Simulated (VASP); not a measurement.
# Ba2CdB2 (Cmmm) in VASP: a series of runs

The runs below take Ba2CdB2 through relaxation of cell and atoms, single point, with PBE.

Program: VASP 6.6.1. These are calculated values, not measurements. Logs are shortened: lines on timing, memory, paths and dates and some standing lists are left out, and cuts for length are marked.

### 1 The cell of the first run

It takes space group Cmmm (No. 65, orthorhombic). The conventional cell has a = 6.452 Å, b = 7.555 Å, c = 5.264 Å, α = 90.00°, β = 90.00°, γ = 90.00°. Ba (site symmetry mmm) has 2 Cd at 2.63 Å and 4 B at 3.07 Å within 3.5 Å. Within 2.9 Å of Ba (site symmetry mmm) lie 2 B at 2.19 Å. Within 2.1 Å of Cd (site symmetry mmm) lie 2 B at 1.59 Å. Within 2.1 Å of B (site symmetry m2m) lie 1 Cd at 1.59 Å.

The cell was generated, and may not be a known phase.

### 2 Relaxation of cell and atoms, PBE

Contents of INCAR:

```
  PREC = Accurate
  ENCUT = 600
  EDIFF = 1E-6
  ISMEAR = 0
  SIGMA = 0.1
  LREAL = False
  LASPH = True
  NELM = 60
  ALGO = Normal
  ISIF = 3
  LWAVE = False
  LCHARG = False
  GGA = PE
  IBRION = 2
  NSW = 90
  EDIFFG = -0.04
```

Contents of KPOINTS:

```
regular mesh
0
Gamma
  4 4 4
```

Contents of POSCAR:

```
Ba2CdB2
1.0
    3.2257548400     -3.7773138000      0.0000000000
    3.2257548400      3.7773138000      0.0000000000
    0.0000000000      0.0000000000      5.2636321100
Ba Cd B
2 1 2
Direct
    0.5000000000      0.5000000000      0.0000000000
    0.0000000000      0.0000000000      0.5000000000
    0.5000000000      0.5000000000      0.5000000000
    0.2900963500      0.7099036500      0.5000000000
    0.7099036500      0.2900963500      0.5000000000
```

Potentials or basis: VASP PAW PBE potentials, release 64 (Ba_sv, Cd, B).

Run with:

```console
> cat potpaw_PBE.64/Ba_sv/POTCAR potpaw_PBE.64/Cd/POTCAR potpaw_PBE.64/B/POTCAR > POTCAR
> mpirun -np 1 vasp_std > vasp.out
```

OUTCAR:

```text
PREC = Accurate
   ENCUT = 600
   EDIFF = 1E-6
   ISMEAR = 0
   LREAL = False
   LASPH = True
   NELM = 60
   ISIF = 3
   GGA = PE
   IBRION = 2
   NSW = 90
   EDIFFG = -0.04

 ion  position               nearest neighbor table
   1  0.500  0.500  0.000-   3 2.63   3 2.63   5 3.07   4 3.07   4 3.07   5 3.07   2 4.16   2 4.16
                             2 4.16   2 4.16   2 4.60   2 4.60   2 4.60   2 4.60
   2  0.000  0.000  0.500-   4 2.19   5 2.19   3 3.23   3 3.23   3 3.78   3 3.78   1 4.16   1 4.16
                             1 4.16   1 4.16   1 4.60   1 4.60   1 4.60   1 4.60
   3  0.500  0.500  0.500-   4 1.59   5 1.59   1 2.63   1 2.63   2 3.23   2 3.23   2 3.78   2 3.78

   4  0.290  0.710  0.500-   3 1.59   2 2.19   1 3.07   1 3.07
   5  0.710  0.290  0.500-   3 1.59   2 2.19   1 3.07   1 3.07

  LATTYP: Found a base centered orthorhombic cell.
 ALAT       =     6.4515096800
 B/A-ratio  =     1.1709860133
 C/A-ratio  =     0.8158760307

  Lattice vectors:

 A1 = (   3.2257548400,  -3.7773138000,   0.0000000000)
 A2 = (   3.2257548400,   3.7773138000,   0.0000000000)
 A3 = (   0.0000000000,   0.0000000000,   5.2636321100)

Analysis of symmetry for initial positions (statically):
=====================================================================
 Subroutine PRICEL returns:
 Original cell was already a primitive cell.

 Routine SETGRP: Setting up the symmetry group for a
 base centered orthorhombic supercell.

 Subroutine GETGRP returns: Found  8 space group operations
 (whereof  8 operations were pure point group operations)
 out of a pool of  8 trial point group operations.

The static configuration has the point symmetry D_2h.

Analysis of symmetry for dynamics (positions and initial velocities):
=====================================================================
 Subroutine PRICEL returns:
 Original cell was already a primitive cell.

 Routine SETGRP: Setting up the symmetry group for a
 base centered orthorhombic supercell.

 Subroutine GETGRP returns: Found  8 space group operations
 (whereof  8 operations were pure point group operations)
 out of a pool of  8 trial point group operations.

The dynamic configuration has the point symmetry D_2h.

 Subroutine INISYM returns: Found  8 space group operations
 (whereof  8 operations are pure point group operations),
 and found     1 'primitive' translations

----------------------------------------------------------------------------------------

                                     Primitive cell

  volume of cell :     128.2714

  direct lattice vectors                    reciprocal lattice vectors
     3.225754840 -3.777313800  0.000000000     0.155002480 -0.132369198  0.000000000
     3.225754840  3.777313800  0.000000000     0.155002480  0.132369198  0.000000000
     0.000000000  0.000000000  5.263632110     0.000000000  0.000000000  0.189982882

  length of vectors
     4.967252141  4.967252141  5.263632110     0.203831728  0.203831728  0.189982882

  position of ions in fractional coordinates (direct lattice)
     0.500000000  0.500000000  0.000000000
     0.000000000  0.000000000  0.500000000
     0.500000000  0.500000000  0.500000000
     0.290096350  0.709903650  0.500000000
     0.709903650  0.290096350  0.500000000

  ion indices of the primitive-cell ions
   primitive index   ion index
                 1           1
                 2           2
                 3           3
                 4           4
                 5           5

----------------------------------------------------------------------------------------

 KPOINTS: regular mesh

Automatic generation of k-mesh.
 Grid dimensions read from file:
 generate k-points for:    4    4    4

 Generating k-lattice:

  Cartesian coordinates                     Fractional coordinates (reciprocal lattice)
     0.038750620 -0.033092300  0.000000000     0.250000000  0.000000000  0.000000000
     0.038750620  0.033092300  0.000000000     0.000000000  0.250000000  0.000000000
     0.000000000  0.000000000  0.047495721     0.000000000  0.000000000  0.250000000

  Length of vectors
     0.050957932  0.050957932  0.047495721

  Shift w.r.t. Gamma in fractional coordinates (k-lattice)
     0.000000000  0.000000000  0.000000000

 Subroutine IBZKPT returns following result:
 ===========================================

 Found     21 irreducible k-points:

 Following reciprocal coordinates:
            Coordinates               Weight
  0.000000  0.000000  0.000000      1.000000
  0.250000  0.000000  0.000000      4.000000
  0.500000  0.000000  0.000000      2.000000
  0.250000  0.250000  0.000000      2.000000
  0.500000  0.250000  0.000000      4.000000
 -0.250000  0.250000  0.000000      2.000000
[... 13 lines left out ...]
 -0.250000  0.250000  0.500000      2.000000
  0.500000  0.500000  0.500000      1.000000
   k-points           NKPTS =     21   k-points in BZ     NKDIM =     21   number of bands    NBANDS=     23
   number of dos      NEDOS =    301   number of ions     NIONS =      5
   total plane-waves  NPLWV =  67200
   dimension x,y,z NGX =    40 NGY =   40 NGZ =   42
   dimension x,y,z NGXF=    80 NGYF=   80 NGZF=   84
   ions per type =               2   1   2
   NGX,Y,Z   is equivalent  to a cutoff of  13.39, 13.39, 13.27 a.u.
   NGXF,Y,Z  is equivalent  to a cutoff of  26.77, 26.77, 26.53 a.u.
 SYSTEM =  unknown system
   PREC   = accura    normal or accurate (medium, high low for compatibility)
   ISTART =      0    job   : 0-new  1-cont  2-samecut
   ICHARG =      2    charge: 1-file 2-atom 10-const
   ISPIN  =      1    spin polarized calculation?
   LNONCOLLINEAR =      F non collinear calculations
   LSORBIT =      F    spin-orbit coupling
   LASPH  =      T    aspherical Exc in radial PAW
   ENCUT  =  600.0 eV  44.10 Ry    6.64 a.u.   9.92  9.92 10.51*2*pi/ulx,y,z
   NELM   =     60;   NELMIN=  2; NELMDL= -5     # of ELM steps
   EDIFF  = 0.1E-05   stopping-criterion for ELM
   LREAL  =      F    real-space projection
   EDIFFG = -.4E-01   stopping-criterion for IOM
   NSW    =     90    number of steps for IOM
   IBRION =      2    ionic relax: 0-MD 1-quasi-New 2-CG
   NFREE  =      1    steps in history (QN), initial steepest desc. (CG)
   ISIF   =      3    stress and relaxation
   ISYM   =      2    0-nonsym 1-usesym 2-fastsym
   POTIM  = 0.5000    time-step for ionic-motion
   TEBEG  =    0.0;   TEEND  =   0.0 temperature during run
   PSTRESS=    0.0 pullay stress
   NELECT =      38.0000    total number of electrons
   NUPDOWN=      -1.0000    fix difference up-down
   EMIN   =  10.00;   EMAX   =-10.00  energy-range for DOS
   EFERMI =   0.00;   METHOD = LEGACY
   ISMEAR =     0;   SIGMA  =   0.10  broadening in eV -4-tet -1-fermi 0-gaus
   EFERMI_NEDOS =   21; number of points for ismear=-14 and -15
   IALGO  =     38    algorithm
   IMIX   =      4    mixing-type and parameters
     AMIX     =   0.40;   BMIX     =  1.00
     AMIX_MAG =   1.60;   BMIX_MAG =  1.00
  volume/ion in A,a.u.               =      25.65       173.12
  Fermi-wavevector in a.u.,A,eV,Ry     =   1.091338  2.062330 16.204800  1.191019
  Thomas-Fermi vector in A             =   2.227581
   LORBIT       =      0    0 simple, 1 ext, 2 COOP (PROOUT), +10 PAW based schemes
   GGA     = PE    functional components
   LHFCALC =     F    Hartree Fock is set to
   AEXX    =    0.0000 exact exchange contribution
   IVDW    =     0    specifies the selected vdW correction
   LEPSILON=     F    determine dielectric tensor
   LRPA    =     F    only Hartree local field effects (RPA)
 conjugate gradient relaxation of ions
 non-spin polarized calculation
 Gauss-broadening in eV      SIGMA  =   0.10
  energy-cutoff  :      600.00
  volume of cell :      128.27
 maximum number of plane-waves:      4311
   NGX = 19   NGY = 19   NGZ = 21

--------------------------------------- Ionic step        1  -------------------------------------------

 number of electron      38.0000006 magnetization

 Free energy of the ion-electron system (eV)
  ---------------------------------------------------
  ext. energy  EPLUGINS =         0.00000000
  ---------------------------------------------------
  free energy    TOTEN  =        -0.47070554 eV

  energy without entropy =       -0.44399682  energy(sigma->0) =       -0.45735118

------------------------ aborting loop because EDIFF is reached ----------------------------------------

  FORCE on cell =-STRESS in cart. coord.  units (eV):
  Direction    XX          YY          ZZ          XY          YZ          ZX
  --------------------------------------------------------------------------------------
  -------------------------------------------------------------------------------------
  Total        4.2909231     76.7530677     26.2357886      0.0000000      0.0000000      0.0000000
  in kB       53.5958747    958.6859863    327.6987301      0.0000000      0.0000000      0.0000000
  external PRESSURE =     446.6601971 kB  Pullay stress =       0.0000000 kB
[... 98 lines left out ...]
  FREE ENERGIE OF THE ION-ELECTRON SYSTEM (eV)
  ---------------------------------------------------
  free  energy   TOTEN  =        -6.4185438050 eV

  energy  without entropy=       -6.3756960237  energy(sigma->0) =       -6.39711991

 E-fermi :  -0.2918     XC(G=0):  -6.2580

 val. band max:       -0.3225935883   @ k =   0.5000   0.5000   0.2500
 cond. band min:      -0.2911163524   @ k =   0.0000   0.0000   0.0000
 fundamental gap:      0.0314772359
 Fermi energy:        -0.2918188402

 k-point     1 :       0.0000    0.0000    0.0000
  band No.  band energies     occupation
      1     -30.1098      2.00000
      2     -27.9326      2.00000
      3     -15.2788      2.00000
      4     -15.2756      2.00000
      5     -15.2228      2.00000
      6     -14.1265      2.00000
[... 535 lines left out ...]
     22       0.1838      0.00000
     23       0.5150      0.00000

[... ionic steps 4 to 21 ...]

--------------------------------------- Ionic step       22  -------------------------------------------

 number of electron      37.9999992 magnetization

------------------------ aborting loop because EDIFF is reached ----------------------------------------

  FORCE on cell =-STRESS in cart. coord.  units (eV):
  Direction    XX          YY          ZZ          XY          YZ          ZX
  --------------------------------------------------------------------------------------
  -------------------------------------------------------------------------------------
  Total        0.2008191     -0.9972385     -0.2269751      0.0000000      0.0000000      0.0000000
  in kB        1.4894604     -7.3964433     -1.6834571      0.0000000      0.0000000      0.0000000
  external PRESSURE =      -2.5301467 kB  Pullay stress =       0.0000000 kB
[... 63 lines left out ...]
  energy  without entropy=      -11.1974518011  energy(sigma->0) =      -11.21344346

--------------------------------------- Ionic step       24  -------------------------------------------

 number of electron      37.9999993 magnetization

 Free energy of the ion-electron system (eV)
  ---------------------------------------------------
  ext. energy  EPLUGINS =         0.00000000
  ---------------------------------------------------
  free energy    TOTEN  =       -11.23053688 eV

  energy without entropy =      -11.19807106  energy(sigma->0) =      -11.21430397

 E-fermi :   0.7902     XC(G=0):  -7.1807

 val. band max:        0.7873187581   @ k =   0.5000   0.2500   0.5000
 cond. band min:       0.8162939497   @ k =   0.2500   0.0000   0.2500
 fundamental gap:      0.0289751917
 Fermi energy:         0.7902059137

 k-point     1 :       0.0000    0.0000    0.0000
  band No.  band energies     occupation
      1     -28.7222      2.00000
      2     -27.1585      2.00000
      3     -13.9403      2.00000
      4     -13.8702      2.00000
      5     -13.7973      2.00000
      6     -12.5444      2.00000
[... 567 lines left out ...]
  FREE ENERGIE OF THE ION-ELECTRON SYSTEM (eV)
  ---------------------------------------------------
  free  energy   TOTEN  =       -11.2305368758 eV

  energy  without entropy=      -11.1980710648  energy(sigma->0) =      -11.21430397

 reached required accuracy - stopping structural energy minimisation
```

Run time: 32 min. Hardware: 1 thread of Oxide Virtual Turin-like, shared host; peak memory 0.28 GiB.

Results:

```
Free energy                           : -11.2305 eV
Relaxed volume                        : 42.78 Å³/atom
Relaxed cell                          : a = 5.916 Å, b = 5.916 Å, c = 6.630 Å, α = 90.00°, β = 90.00°, γ = 112.82°
Space group after relaxing (to 0.1 Å) : Cmmm (No. 65)
Energy gained by relaxing             : 2152.0 meV/atom
Ionic steps                           : 24
Pressure after relaxing               : 0.0 GPa
Largest force after relaxing          : 0.010 eV/Å
Band gap on the k mesh                : zero (bands 19 and 20 overlap by 0.60 eV)
```

Forces in eV/Å, atoms in the order of the input:
```
Ba   0.000  0.000  0.000
Ba   0.000  0.000  0.000
Cd   0.000  0.000  0.000
B    0.000  0.010  0.000
B    0.000 -0.010  0.000
```

Stress tensor (GPa, compression positive):
```
 0.10  0.00  0.00
 0.00 -0.01  0.00
 0.00  0.00 -0.08
```

Step by step:
```
step  energy change (eV)  largest force (eV/Å)  pressure (GPa)  volume (Å³)
   1              0.0000               17.5803           44.67       128.27
   2             -5.8172                1.3516           -0.64       291.36
   3             -5.9478                1.5112           -0.34       283.30
   4             -6.0433                1.6427           -0.11       276.96
   5             -6.4721                2.4550            1.20       241.32
   6             -7.0928                4.8506            4.74       180.74
   7             -7.2132                5.5290            9.88       153.51
   8             -7.0941                5.3704            5.90       172.05
   9             -7.1896                5.7129            8.46       159.50
  10             -7.1319                5.5591            6.49       167.27
  11             -9.5436                2.7162            0.64       206.36
  12             -9.9348                1.7602           -1.16       227.66
  13             -9.9545                1.6057           -1.45       232.11
  14            -10.4447                1.4713           -0.84       220.38
  15            -10.5100                0.9239            2.29       200.77
  16            -10.6441                1.0787           -0.32       212.49
  17            -10.6702                0.0707            0.96       205.11
  18            -10.6925                0.6113            0.21       208.43
  19            -10.6936                0.5132            0.34       207.76
  20            -10.7378                0.1291            0.31       209.52
  21            -10.7489                0.2496            0.35       211.32
  22            -10.7540                0.0964           -0.25       216.02
  23            -10.7587                0.0308           -0.02       214.08
  24            -10.7598                0.0099            0.00       213.88
```

Final structure:
```
Ba Cd B
1.0
     3.27307   -4.92821    0.00000
     3.27307    4.92821    0.00000
     0.00000    0.00000    6.62958
Ba Cd B
2 1 2
Cartesian
  3.2731 0.0000 0.0000
  0.0000 0.0000 3.3148
  3.2731 0.0000 3.3148
  3.2731 2.1311 3.3148
  3.2731 -2.1311 3.3148
```

Caveat: the volume moved by over 15 % at a fixed basis, so the end points are rough; spin-orbit coupling is left out, which moves the levels of the heavy elements.

### 3 Single point, PBE

This run uses another cell than the first one, of 42.84 Å³/atom.

Contents of INCAR:

```
SYSTEM = Ba2CdB2
  PREC = Accurate
  ENCUT = 520
  EDIFF = 1E-7
  ISMEAR = 0
  SIGMA = 0.1
  LREAL = .False.
  LASPH = .True.
  NELM = 60
  ALGO = Fast
  ISIF = 2
  LWAVE = .False.
  LCHARG = .False.
  GGA = PE
  NBANDS = 27
```

Contents of KPOINTS:

```
Automatic mesh
0
Gamma
  8 8 6
  0 0 0
```

Contents of POSCAR:

```
Ba2CdB2
1.0
    3.3072040386     -4.9208365147      0.0000000000
    3.3072040386      4.9208365147      0.0000000000
    0.0000000000      0.0000000000      6.5817247965
Ba Cd B
2 1 2
Direct
    0.5000000000      0.5000000000      0.0000000000
    0.0000000000      0.0000000000      0.5000000000
    0.5000000000      0.5000000000      0.5000000000
    0.2833436281      0.7166563719      0.5000000000
    0.7166563719      0.2833436281      0.5000000000
```

Potentials or basis: VASP PAW PBE potentials, release 64 (Ba_sv, Cd, B).

Run with:

```console
> cat potpaw_PBE.64/Ba_sv/POTCAR potpaw_PBE.64/Cd/POTCAR potpaw_PBE.64/B/POTCAR > POTCAR
> mpirun -np 1 vasp_std > vasp.out
```

It took 21 min on 1 thread of Oxide Virtual Turin-like, shared host; peak memory 0.65 GiB.

The run converged. Its results:

| Quantity | Value |
| --- | --- |
| Free energy | -11.2738 eV |
| Pressure | 0.2 GPa |
| Largest force | 0.021 eV/Å |
| Band gap on the k mesh | zero (bands 19 and 20 overlap by 0.59 eV) |

Forces in eV/Å, atoms in the order of the input:
```
Ba   0.000  0.000  0.000
Ba   0.000  0.000  0.000
Cd   0.000  0.000  0.000
B    0.000  0.021  0.000
B    0.000 -0.021  0.000
```

Stress tensor (GPa, compression positive):
```
0.09 0.00 0.00
0.00 0.41 0.00
0.00 0.00 0.14
```

Levels at points of the mesh, in eV from the Fermi level:
```tsv
k point	band 16	band 17	band 18	band 19	band 20	band 21	band 22	band 23
(0.00, 0.00, 0.00)	-2.71	-0.89	-0.73	-0.64	0.67	0.70	1.11	1.28
(0.50, 0.00, 0.00)	-1.52	-1.08	-0.57	-0.43	0.15	0.63	0.71	1.65
(0.50, 0.50, 0.00)	-2.38	-0.97	-0.60	-0.10	0.29	0.73	0.84	1.99
(0.00, 0.00, 0.50)	-2.45	-1.86	-0.78	0.26	0.54	0.65	0.91	1.34
(0.50, 0.00, 0.50)	-1.62	-1.21	-1.20	-0.57	0.11	0.52	1.32	1.46
(0.50, 0.50, 0.50)	-2.19	-1.09	-0.94	-0.64	0.29	0.73	1.62	1.90
```

Caveat: spin-orbit coupling is left out, which moves the levels of the heavy elements.

The gap in the log of VASP goes by the Fermi energy; the results here count the filled bands.